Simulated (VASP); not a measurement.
# TaOF: relaxation of cell and atoms with PBE

Crystal: TaOF.

```
Ta O F
1.0
     3.67614    0.00000    0.00000
    -1.83807    3.18363    0.00000
     0.00000    0.00000    2.65334
Ta O F
1 1 1
Direct
  0.33333 0.66667 0.50000
  0.66667 0.33333 0.00000
  0.00000 0.00000 0.50000
```

The cell was generated, and may not be a known phase.

| Quantity | Value |
| --- | --- |
| Program | VASP 6.6.1 |
| Task | relaxation of cell and atoms |
| Functional | PBE |
| Potentials or basis | VASP PAW PBE potentials, release 64 (Ta_pv, O, F) |
| Cutoff | 600 eV |
| k mesh | 12 × 12 × 18 |
| Occupations | gaussian, width 0.1 eV |
| Spin | no spin polarisation |
| Dipole correction | no |
| Further INCAR settings | ALGO = Normal; EDIFF = 1e-06; IBRION = 2; EDIFFG = -0.01; NSW = 100; ISIF = 3 |

```yaml
Relaxed_volume: 10.43 Å³/atom
Relaxed_cell: a = 3.677 Å, b = 3.677 Å, c = 2.673 Å, α = 90.00°, β = 90.00°, γ = 120.00°
Space_group_after_relaxing_to_0.1_Å: P-6m2 (No. 187)
Energy_gained_by_relaxing: 0.8 meV/atom
Ionic_steps: 5
Pressure_after_relaxing: 0.0 GPa
Band_gap_on_the_k_mesh: zero (bands 12 and 13 overlap by 0.99 eV)
```

The path:
| step | energy change (eV) | largest force (eV/Å) | pressure (GPa) | volume (Å³) |
| --- | --- | --- | --- | --- |
| 1 | 0.0000 | 0.0000 | 1.42 | 31.05 |
| 2 | -0.0018 | 0.0000 | -1.03 | 31.47 |
| 3 | -0.0023 | 0.0000 | -0.28 | 31.33 |
| 4 | -0.0023 | 0.0000 | 0.28 | 31.27 |
| 5 | -0.0024 | 0.0000 | -0.01 | 31.30 |

Final structure:
```
Ta O F
1.0
     3.67721    0.00000    0.00000
    -1.83860    3.18455    0.00000
     0.00000    0.00000    2.67316
Ta O F
1 1 1
Cartesian
  0.0000 2.1230 1.3366
  1.8386 1.0615 0.0000
  0.0000 0.0000 1.3366
```

Levels at points of the mesh, in eV from the Fermi level:
| k point | band 10 | band 11 | band 12 | band 13 | band 14 | band 15 |
| --- | --- | --- | --- | --- | --- | --- |
| (0.00, 0.00, 0.00) | -4.65 | -4.50 | -2.79 | 1.91 | 2.52 | 2.52 |
| (0.50, 0.00, 0.00) | -5.07 | -3.33 | -2.68 | 0.04 | 1.93 | 2.30 |
| (0.00, 0.00, 0.50) | -5.40 | -5.40 | -0.82 | -0.82 | 2.24 | 2.24 |
| (0.50, 0.00, 0.50) | -6.02 | -4.33 | -0.43 | 0.93 | 1.28 | 1.89 |

Run time: 5.2 min on 1 thread of Intel(R) Xeon(R) Processor (Emerald Rapids), on a shared host, peak memory 0.27 GiB.

Caveat: spin-orbit coupling is left out, which moves the levels of the heavy elements.
